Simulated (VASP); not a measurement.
# Ba2CaMoO6 (Fm-3m) in VASP: single point with LDA

Aim: the single point of Ba2CaMoO6 with LDA.

Everything below comes from runs of VASP 6.6.1. Logs are shortened: lines on timing, memory, paths and dates and some standing lists are left out, and cuts for length are marked.

### Step 1. The cell of the first run

Symmetry: Fm-3m, No. 225, cubic system. Conventional cell: a = 8.251 Å, b = 8.251 Å, c = 8.251 Å, α = 90.00°, β = 90.00°, γ = 90.00°. Within 3.8 Å of Ba (site symmetry -43m) lie 12 O at 2.92 Å and 4 Ca at 3.57 Å and 4 Mo at 3.57 Å. Ca (site symmetry m-3m) has 6 O at 2.22 Å within 2.9 Å. Within 2.5 Å of Mo (site symmetry m-3m) lie 6 O at 1.90 Å. O (site symmetry 4mm) has 1 Mo at 1.90 Å and 1 Ca at 2.22 Å within 2.5 Å.

### Step 2. Single point, LDA

Contents of INCAR:

```
SYSTEM = Ba2CaMoO6
  ALGO = Normal
  EDIFF = 1E-6
  ENCUT = 600
  GGA = CA
  GGA_COMPAT = .FALSE.
  ISIF = 2
  ISMEAR = 0
  LASPH = .TRUE.
  LCHARG = .TRUE.
  LELF = .TRUE.
  LREAL = .FALSE.
  LVHAR = .TRUE.
  LWAVE = .FALSE.
  NBANDS = 51
  NELM = 120
  PREC = Accurate
  SIGMA = 0.02
```

Contents of KPOINTS:

```
k-points
0
G
  6 6 6
  0 0 0
```

Contents of POSCAR:

```
Ba2CaMoO6
1.0
    0.0000000000      4.1255779878      4.1255779878
    4.1255779878      0.0000000000      4.1255779878
    4.1255779878      4.1255779878      0.0000000000
Ba Ca Mo O
2 1 1 6
Direct
    0.2500000000      0.2500000000      0.2500000000
    0.7500000000      0.7500000000      0.7500000000
    0.0000000000      0.0000000000      0.0000000000
    0.5000000000      0.5000000000      0.5000000000
    0.7305276272      0.2694723728      0.2694723728
    0.2694723728      0.7305276272      0.2694723728
    0.2694723728      0.7305276272      0.7305276272
    0.7305276272      0.2694723728      0.7305276272
    0.2694723728      0.2694723728      0.7305276272
    0.7305276272      0.7305276272      0.2694723728
```

Potentials or basis: VASP PAW LDA potentials, release 64 (Ba_sv, Ca_sv, Mo_sv, O).

Run with:

```sh
cat potpaw_LDA.64/Ba_sv/POTCAR potpaw_LDA.64/Ca_sv/POTCAR potpaw_LDA.64/Mo_sv/POTCAR potpaw_LDA.64/O/POTCAR > POTCAR
mpirun -np 1 vasp_std > vasp.out
```

OUTCAR:

```text
SYSTEM = Ba2CaMoO6
   EDIFF = 1E-6
   ENCUT = 600
   GGA = CA
   ISIF = 2
   ISMEAR = 0
   LASPH = .TRUE.
   LREAL = .FALSE.
   NELM = 120
   PREC = Accurate

 ion  position               nearest neighbor table
   1  0.250  0.250  0.250-   5 2.92   6 2.92   9 2.92   7 2.92   8 2.92   9 2.92   6 2.92   7 2.92
                            10 2.92   5 2.92   8 2.92  10 2.92   4 3.57   3 3.57   3 3.57   4 3.57
   2  0.750  0.750  0.750-   6 2.92   7 2.92   9 2.92   5 2.92   8 2.92   9 2.92   5 2.92   6 2.92
                            10 2.92   7 2.92   8 2.92  10 2.92   3 3.57   4 3.57   4 3.57   4 3.57
   3  0.000  0.000  0.000-   5 2.22   6 2.22   7 2.22   8 2.22   9 2.22  10 2.22   2 3.57   2 3.57
                             1 3.57   2 3.57   2 3.57   1 3.57   1 3.57   1 3.57
   4  0.500  0.500  0.500-   5 1.90   6 1.90   7 1.90   8 1.90   9 1.90  10 1.90   1 3.57   1 3.57
                             1 3.57   2 3.57   1 3.57   2 3.57   2 3.57   2 3.57
   5  0.731  0.269  0.269-   4 1.90   3 2.22   1 2.92   1 2.92   2 2.92   2 2.92
   6  0.269  0.731  0.269-   4 1.90   3 2.22   1 2.92   1 2.92   2 2.92   2 2.92
   7  0.269  0.731  0.731-   4 1.90   3 2.22   2 2.92   1 2.92   1 2.92   2 2.92
   8  0.731  0.269  0.731-   4 1.90   3 2.22   2 2.92   1 2.92   1 2.92   2 2.92
   9  0.269  0.269  0.731-   4 1.90   3 2.22   1 2.92   1 2.92   2 2.92   2 2.92
  10  0.731  0.731  0.269-   4 1.90   3 2.22   2 2.92   1 2.92   1 2.92   2 2.92

  LATTYP: Found a face centered cubic cell.
 ALAT       =     8.2511559756

  Lattice vectors:

 A1 = (   0.0000000000,   4.1255779878,   4.1255779878)
 A2 = (   4.1255779878,   0.0000000000,   4.1255779878)
 A3 = (   4.1255779878,   4.1255779878,   0.0000000000)

Analysis of symmetry for initial positions (statically):
=====================================================================
 Subroutine PRICEL returns:
 Original cell was already a primitive cell.

 Routine SETGRP: Setting up the symmetry group for a
 face centered cubic supercell.

 Subroutine GETGRP returns: Found 48 space group operations
 (whereof 48 operations were pure point group operations)
 out of a pool of 48 trial point group operations.

The static configuration has the point symmetry O_h .

Analysis of symmetry for dynamics (positions and initial velocities):
=====================================================================
 Subroutine PRICEL returns:
 Original cell was already a primitive cell.

 Routine SETGRP: Setting up the symmetry group for a
 face centered cubic supercell.

 Subroutine GETGRP returns: Found 48 space group operations
 (whereof 48 operations were pure point group operations)
 out of a pool of 48 trial point group operations.

The dynamic configuration has the point symmetry O_h .

 Subroutine INISYM returns: Found 48 space group operations
 (whereof 48 operations are pure point group operations),
 and found     1 'primitive' translations

----------------------------------------------------------------------------------------

                                     Primitive cell

  volume of cell :     140.4379

  direct lattice vectors                    reciprocal lattice vectors
     0.000000000  4.125577988  4.125577988    -0.121195140  0.121195140  0.121195140
     4.125577988  0.000000000  4.125577988     0.121195140 -0.121195140  0.121195140
     4.125577988  4.125577988  0.000000000     0.121195140  0.121195140 -0.121195140

  length of vectors
     5.834448343  5.834448343  5.834448343     0.209916139  0.209916139  0.209916139

  position of ions in fractional coordinates (direct lattice)
     0.250000000  0.250000000  0.250000000
     0.750000000  0.750000000  0.750000000
     0.000000000  0.000000000  0.000000000
     0.500000000  0.500000000  0.500000000
     0.730527627  0.269472373  0.269472373
     0.269472373  0.730527627  0.269472373
     0.269472373  0.730527627  0.730527627
     0.730527627  0.269472373  0.730527627
     0.269472373  0.269472373  0.730527627
     0.730527627  0.730527627  0.269472373

  ion indices of the primitive-cell ions
   primitive index   ion index
                 1           1
                 2           2
                 3           3
                 4           4
                 5           5
                 6           6
                 7           7
                 8           8
                 9           9
                10          10

----------------------------------------------------------------------------------------

 KPOINTS: k-points

Automatic generation of k-mesh.
 Grid dimensions read from file:
 generate k-points for:    6    6    6

 Generating k-lattice:

  Cartesian coordinates                     Fractional coordinates (reciprocal lattice)
    -0.020199190  0.020199190  0.020199190     0.166666667  0.000000000  0.000000000
     0.020199190 -0.020199190  0.020199190     0.000000000  0.166666667  0.000000000
     0.020199190  0.020199190 -0.020199190     0.000000000  0.000000000  0.166666667

  Length of vectors
     0.034986023  0.034986023  0.034986023

  Shift w.r.t. Gamma in fractional coordinates (k-lattice)
     0.000000000  0.000000000  0.000000000

 Subroutine IBZKPT returns following result:
 ===========================================

 Found     16 irreducible k-points:

 Following reciprocal coordinates:
            Coordinates               Weight
  0.000000  0.000000  0.000000      1.000000
  0.166667  0.000000  0.000000      8.000000
  0.333333  0.000000  0.000000      8.000000
  0.500000  0.000000  0.000000      4.000000
  0.166667  0.166667  0.000000      6.000000
  0.333333  0.166667  0.000000     24.000000
[... 8 lines left out ...]
 -0.333333  0.333333  0.166667     24.000000
 -0.333333  0.500000  0.166667     12.000000
   k-points           NKPTS =     16   k-points in BZ     NKDIM =     16   number of bands    NBANDS=     51
   number of dos      NEDOS =    301   number of ions     NIONS =     10
   total plane-waves  NPLWV = 110592
   dimension x,y,z NGX =    48 NGY =   48 NGZ =   48
   dimension x,y,z NGXF=    96 NGYF=   96 NGZF=   96
   ions per type =               2   1   1   6
   NGX,Y,Z   is equivalent  to a cutoff of  13.68, 13.68, 13.68 a.u.
   NGXF,Y,Z  is equivalent  to a cutoff of  27.35, 27.35, 27.35 a.u.
 SYSTEM =  Ba2CaMoO6
   PREC   = accura    normal or accurate (medium, high low for compatibility)
   ISTART =      0    job   : 0-new  1-cont  2-samecut
   ICHARG =      2    charge: 1-file 2-atom 10-const
   ISPIN  =      1    spin polarized calculation?
   LNONCOLLINEAR =      F non collinear calculations
   LSORBIT =      F    spin-orbit coupling
   LASPH  =      T    aspherical Exc in radial PAW
   ENCUT  =  600.0 eV  44.10 Ry    6.64 a.u.  11.65 11.65 11.65*2*pi/ulx,y,z
   NELM   =    120;   NELMIN=  2; NELMDL= -5     # of ELM steps
   EDIFF  = 0.1E-05   stopping-criterion for ELM
   LREAL  =      F    real-space projection
[... 7 lines left out ...]
   TEBEG  =    0.0;   TEEND  =   0.0 temperature during run
   PSTRESS=    0.0 pullay stress
   NELECT =      80.0000    total number of electrons
   NUPDOWN=      -1.0000    fix difference up-down
   EMIN   =  10.00;   EMAX   =-10.00  energy-range for DOS
   EFERMI =   0.00;   METHOD = LEGACY
   ISMEAR =     0;   SIGMA  =   0.02  broadening in eV -4-tet -1-fermi 0-gaus
   EFERMI_NEDOS =   21; number of points for ismear=-14 and -15
   IALGO  =     38    algorithm
   IMIX   =      4    mixing-type and parameters
     AMIX     =   0.40;   BMIX     =  1.00
     AMIX_MAG =   1.60;   BMIX_MAG =  1.00
  volume/ion in A,a.u.               =      14.04        94.77
  Fermi-wavevector in a.u.,A,eV,Ry     =   1.357094  2.564536 25.057917  1.841705
  Thomas-Fermi vector in A             =   2.484042
   LORBIT       =      0    0 simple, 1 ext, 2 COOP (PROOUT), +10 PAW based schemes
   GGA     = CA    functional components
   LHFCALC =     F    Hartree Fock is set to
   AEXX    =    0.0000 exact exchange contribution
   IVDW    =     0    specifies the selected vdW correction
   LEPSILON=     F    determine dielectric tensor
   LRPA    =     F    only Hartree local field effects (RPA)
 non-spin polarized calculation
 Gauss-broadening in eV      SIGMA  =   0.02
  energy-cutoff  :      600.00
  volume of cell :      140.44
 maximum number of plane-waves:      4720
 NGX is ok and might be reduce to    48

 number of electron      79.9999991 magnetization

 Free energy of the ion-electron system (eV)
  ---------------------------------------------------
  ext. energy  EPLUGINS =         0.00000000
  ---------------------------------------------------
  free energy    TOTEN  =       -81.24752188 eV

  energy without entropy =      -81.24752188  energy(sigma->0) =      -81.24752188

 E-fermi :   3.1181     XC(G=0): -11.3249

 val. band max:        2.9124291470   @ k =   0.0000   0.0000   0.0000
 cond. band min:       5.0505337305   @ k =   0.5000   0.5000   0.0000
 fundamental gap:      2.1381045835
 Fermi energy:         3.1181157313

 k-point     1 :       0.0000    0.0000    0.0000
  band No.  band energies     occupation
      1     -58.1433      2.00000
      2     -33.2614      2.00000
      3     -32.5255      2.00000
      4     -32.5255      2.00000
      5     -32.5255      2.00000
      6     -22.2879      2.00000
[... 43 lines left out ...]
     50       9.9042      0.00000
     51       9.9042      0.00000

 k-point     2 :       0.1667    0.0000    0.0000
  band No.  band energies     occupation
      1     -58.1433      2.00000
      2     -33.2614      2.00000
      3     -32.5255      2.00000
      4     -32.5255      2.00000
      5     -32.5255      2.00000
      6     -22.2750      2.00000
[... 748 lines left out ...]
 k-point    16 :      -0.3333    0.5000    0.1667
  band No.  band energies     occupation
      1     -58.1433      2.00000
      2     -33.2611      2.00000
      3     -32.5259      2.00000
      4     -32.5257      2.00000
      5     -32.5255      2.00000
      6     -22.2080      2.00000
[... 43 lines left out ...]
     50      10.4207      0.00000
     51      10.6903      0.00000

------------------------ aborting loop because EDIFF is reached ----------------------------------------

  FORCE on cell =-STRESS in cart. coord.  units (eV):
  Direction    XX          YY          ZZ          XY          YZ          ZX
  --------------------------------------------------------------------------------------
  -------------------------------------------------------------------------------------
  Total        1.4340907      1.4340907      1.4340907     -0.0000000      0.0000000     -0.0000000
  in kB       16.3607347     16.3607347     16.3607347     -0.0000000      0.0000000     -0.0000000
  external PRESSURE =      16.3607347 kB  Pullay stress =       0.0000000 kB

 VOLUME and BASIS-vectors are now :
 -----------------------------------------------------------------------------
  energy-cutoff  :      600.00
  volume of cell :      140.44
      direct lattice vectors                 reciprocal lattice vectors
     0.000000000  4.125577988  4.125577988    -0.121195140  0.121195140  0.121195140
     4.125577988  0.000000000  4.125577988     0.121195140 -0.121195140  0.121195140
     4.125577988  4.125577988  0.000000000     0.121195140  0.121195140 -0.121195140

 POSITION                                       TOTAL-FORCE (eV/Angst)
 -----------------------------------------------------------------------------------
      2.06279      2.06279      2.06279         0.000000      0.000000      0.000000
      6.18837      6.18837      6.18837        -0.000000     -0.000000     -0.000000
      0.00000      0.00000      0.00000         0.000000     -0.000000     -0.000000
      4.12558      4.12558      4.12558         0.000000     -0.000000      0.000000
      2.22346      4.12558      4.12558        -0.045513     -0.000000      0.000000
      4.12558      2.22346      4.12558         0.000000     -0.045513      0.000000
      6.02770      4.12558      4.12558         0.045513     -0.000000      0.000000
      4.12558      6.02770      4.12558         0.000000      0.045513      0.000000
      4.12558      4.12558      2.22346         0.000000     -0.000000     -0.045513
      4.12558      4.12558      6.02770         0.000000     -0.000000      0.045513
 -----------------------------------------------------------------------------------
    total drift:                                0.000000      0.000000     -0.000000

  FREE ENERGIE OF THE ION-ELECTRON SYSTEM (eV)
  ---------------------------------------------------
  free  energy   TOTEN  =       -81.2475218824 eV

  energy  without entropy=      -81.2475218824  energy(sigma->0) =      -81.24752188
```

It took 2.8 min on 1 thread of Intel Xeon 8481C, shared host; peak memory 0.35 GiB.

Results:

* Free energy: -81.2475 eV
* Pressure: 1.6 GPa
* Largest force: 0.046 eV/Å
* Band gap on the k mesh: 2.14 eV (least direct gap 2.22 eV)

Forces on the atoms (eV/Å):
```
Ba   0.000  0.000  0.000
Ba   0.000  0.000  0.000
Ca   0.000  0.000  0.000
Mo   0.000  0.000  0.000
O   -0.046  0.000  0.000
O    0.000 -0.046  0.000
O    0.046  0.000  0.000
O    0.000  0.046  0.000
O    0.000  0.000 -0.046
O    0.000  0.000  0.046
```

Levels at points of the mesh, in eV from the valence-band top:
```tsv
k point	band 36	band 37	band 38	band 39	band 40	band 41	band 42	band 43	band 44	band 45
(0.00, 0.00, 0.00)	-0.29	-0.29	0.00	0.00	0.00	2.53	2.53	2.53	4.53	4.53
(0.50, 0.00, 0.00)	-0.81	-0.81	-0.52	-0.52	-0.34	2.90	3.00	3.00	6.41	6.41
(0.50, 0.50, 0.00)	-1.04	-0.96	-0.50	-0.50	-0.08	2.14	3.41	3.41	6.32	6.32
```

Caveat: spin-orbit coupling is left out, which moves the levels of the heavy elements. A k mesh can miss the band edges.
